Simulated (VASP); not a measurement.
Here is a VASP 6.6.1 calculation.

The input POSCAR:

```
BaZrO3
1.0
    4.1584644800      0.0052197800     -0.0154203400
    0.0052197800      4.2496535700      0.0142123900
   -0.0154203400      0.0142123900      4.1924070200
O Ba Zr
3 1 1
Direct
    0.0246620000      0.5220760000      0.4817350000
    0.4861510000      0.0005490000      0.5126900000
    0.4875820000      0.4774410000      0.9881430000
    0.9930780000      0.0197060000      0.0131400000
    0.5271100000      0.5124800000      0.4781430000
```

Contents of INCAR.step1:

```
ALGO = Normal
EDIFF = 1E-5
ENCUT = 660
GGA = PE
GGA_COMPAT = False
ISMEAR = -1
LASPH = True
LCHARG = False
LREAL = False
LWAVE = True
NBANDS = 28
NELM = 120
PREC = Accurate
SIGMA = 0.015
```

Contents of INCAR.step2:

```
ALGO = Normal
EDIFF = 1E-6
ENCUT = 660
GGA_COMPAT = False
ISIF = 2
ISMEAR = -1
ISTART = 1
LASPH = True
LCHARG = True
LELF = True
LMIXTAU = True
LREAL = False
LVHAR = True
LWAVE = False
METAGGA = R2SCAN
NBANDS = 28
NELM = 120
PREC = Accurate
SIGMA = 0.015
```

KPOINTS

```
Automatic mesh
0
Gamma
  4 4 4
  0.5 0.5 0
```

Potentials or basis: VASP PAW PBE potentials, release 64 (O, Ba_sv, Zr_sv).

Command:

```bash
$ cat potpaw_PBE.64/O/POTCAR potpaw_PBE.64/Ba_sv/POTCAR potpaw_PBE.64/Zr_sv/POTCAR > POTCAR
$ cp INCAR.step1 INCAR
$ mpirun -np 1 vasp_std > vasp.out
$ cp INCAR.step2 INCAR
$ mpirun -np 1 vasp_std > vasp.out
```

Task: Predict the pressure.

Result: 1.3 GPa.

Task: What does it give for the largest force?

Result: 1.195 eV/Å.

Forces on the atoms (eV/Å):
```
O   -1.172 -0.226 -0.038
O    0.702  0.192 -0.426
O    0.623  0.268  0.200
Ba   0.660 -0.153 -0.597
Zr  -0.812 -0.081  0.861
```

Caveat: the PAW data sets were made with another functional, which shifts forces and pressure a little.

The r2SCAN single point behind this (5 atoms in its input) took 4.4 min (wall time) on one MPI rank of Intel Xeon (Emerald Rapids). The host was shared with other jobs, which can slow a run.
